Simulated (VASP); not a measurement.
Set up this calculation in VASP 6.6.1, as the native input.

* Task: single point
* Functional: r2SCAN
* Potentials or basis: VASP PAW PBE potentials, release 64 (Si, N)
* Cutoff: 520 eV
* k mesh: 1 × 1 × 1, shifted
* Occupations: gaussian, width 0.01 eV
* Spin: no spin polarisation
* Dipole correction: no
* Further INCAR settings: LREAL = Auto; ALGO = Normal; EDIFF = 1e-06; NBANDS = 123

Si3N4:

```xyz
42
Lattice="7.6634 0.0000 0.0000 -3.8317 6.6367 0.0000 0.0000 0.0000 8.7784" Properties=species:S:1:pos:R:3 pbc="T T T"
Si   -1.3901    5.4752    2.1946
Si    2.2267    1.5337    0.7315
Si    4.0466    3.9415    0.7315
Si   -0.2149    2.6952    2.1946
Si    1.6050    5.1030    2.1946
Si    5.2218    1.1615    0.7315
Si   -1.3901    5.4752    5.1207
Si    2.2267    1.5337    3.6577
Si    4.0466    3.9415    3.6577
Si   -0.2149    2.6952    5.1207
Si    1.6050    5.1030    5.1207
Si    5.2218    1.1615    3.6577
Si   -1.3901    5.4752    8.0469
Si    2.2267    1.5337    6.5838
Si    4.0466    3.9415    6.5838
Si   -0.2149    2.6952    8.0469
Si    1.6050    5.1030    8.0469
Si    5.2218    1.1615    6.5838
N     0.0000    4.4245    2.1946
N     3.8317    2.2122    0.7315
N     4.8600    4.4465    2.1946
N    -1.4208    6.4321    0.7315
N     2.4491    4.6511    0.7315
N     1.3826    1.9856    2.1946
N    -1.0283    2.1901    0.7315
N     5.2525    0.2046    2.1946
N     0.0000    4.4245    5.1207
N     3.8317    2.2122    3.6577
N     4.8600    4.4465    5.1207
N    -1.4208    6.4321    3.6577
N     2.4491    4.6511    3.6577
N     1.3826    1.9856    5.1207
N    -1.0283    2.1901    3.6577
N     5.2525    0.2046    5.1207
N     0.0000    4.4245    8.0469
N     3.8317    2.2122    6.5838
N     4.8600    4.4465    8.0469
N    -1.4208    6.4321    6.5838
N     2.4491    4.6511    6.5838
N     1.3826    1.9856    8.0469
N    -1.0283    2.1901    6.5838
N     5.2525    0.2046    8.0469
```

One way to write it, as run:

POSCAR

```
Si3N4
1.0
    7.6633883346      0.0000000000      0.0000000000
   -3.8316941673      6.6366889768      0.0000000000
    0.0000000000      0.0000000000      8.7784169932
Si N
18 24
Direct
    0.2310993364      0.8249884716      0.2500000000
    0.4061108648      0.2310993364      0.0833333333
    0.8249884716      0.5938891352      0.0833333333
    0.1750115284      0.4061108648      0.2500000000
    0.5938891352      0.7689006636      0.2500000000
    0.7689006636      0.1750115284      0.0833333333
    0.2310993364      0.8249884716      0.5833333333
    0.4061108648      0.2310993364      0.4166666667
    0.8249884716      0.5938891352      0.4166666667
    0.1750115284      0.4061108648      0.5833333333
    0.5938891352      0.7689006636      0.5833333333
    0.7689006636      0.1750115284      0.4166666667
    0.2310993364      0.8249884716      0.9166666667
    0.4061108648      0.2310993364      0.7500000000
    0.8249884716      0.5938891352      0.7500000000
    0.1750115284      0.4061108648      0.9166666667
    0.5938891352      0.7689006636      0.9166666667
    0.7689006636      0.1750115284      0.7500000000
    0.3333333333      0.6666666667      0.2500000000
    0.6666666667      0.3333333333      0.0833333333
    0.9691753813      0.6699950340      0.2500000000
    0.2991803472      0.9691753813      0.0833333333
    0.6699950340      0.7008196528      0.0833333333
    0.3300049660      0.2991803472      0.2500000000
    0.0308246187      0.3300049660      0.0833333333
    0.7008196528      0.0308246187      0.2500000000
    0.3333333333      0.6666666667      0.5833333333
    0.6666666667      0.3333333333      0.4166666667
    0.9691753813      0.6699950340      0.5833333333
    0.2991803472      0.9691753813      0.4166666667
    0.6699950340      0.7008196528      0.4166666667
    0.3300049660      0.2991803472      0.5833333333
    0.0308246187      0.3300049660      0.4166666667
    0.7008196528      0.0308246187      0.5833333333
    0.3333333333      0.6666666667      0.9166666667
    0.6666666667      0.3333333333      0.7500000000
    0.9691753813      0.6699950340      0.9166666667
    0.2991803472      0.9691753813      0.7500000000
    0.6699950340      0.7008196528      0.7500000000
    0.3300049660      0.2991803472      0.9166666667
    0.0308246187      0.3300049660      0.7500000000
    0.7008196528      0.0308246187      0.9166666667
```

INCAR.step1

```
SYSTEM = Si3N4
  PREC = Accurate
  ENCUT = 520
  ISMEAR = 0
  SIGMA = 0.01
  LREAL = Auto
  LASPH = .TRUE.
  NELM = 100
  NBANDS = 123
  GGA = PE
  ALGO = Normal
  EDIFF = 1E-4
  LWAVE = .TRUE.
  LCHARG = .FALSE.
```

INCAR.step2

```
SYSTEM = Si3N4
  PREC = Accurate
  ENCUT = 520
  EDIFF = 1E-6
  ISMEAR = 0
  SIGMA = 0.01
  LREAL = Auto
  LASPH = .TRUE.
  NELM = 100
  ALGO = Normal
  ISIF = 2
  LWAVE = .FALSE.
  LCHARG = .TRUE.
  METAGGA = R2SCAN
  LMIXTAU = .TRUE.
  LELF = .TRUE.
  LVHAR = .TRUE.
  NBANDS = 123
  ISTART = 1
```

KPOINTS

```
Automatic mesh
0
Gamma
  1 1 1
  0.25 0.25 0.25
```

Potentials or basis: VASP PAW PBE potentials, release 64 (Si, N).

Run with:

```console
$ cat potpaw_PBE.64/Si/POTCAR potpaw_PBE.64/N/POTCAR > POTCAR
$ cp INCAR.step1 INCAR
$ mpirun -np 1 vasp_std > vasp.out
$ cp INCAR.step2 INCAR
$ mpirun -np 1 vasp_std > vasp.out
```

It gave:

```json
{
 "Pressure": "-5.7 GPa",
 "Largest force": "0.028 eV/Å",
 "Band gap on the k mesh": "5.81 eV"
}
```

Caveat: the k points lie up to 0.95 Å⁻¹ apart; the PAW data sets were made with another functional, which shifts forces and pressure a little; a shifted mesh leaves out Γ, where band edges can lie.

It took 4.5 min on 1 thread of Intel(R) Xeon(R) 6975P-C (Granite Rapids), with other jobs on the host, peak memory 0.6 GiB.
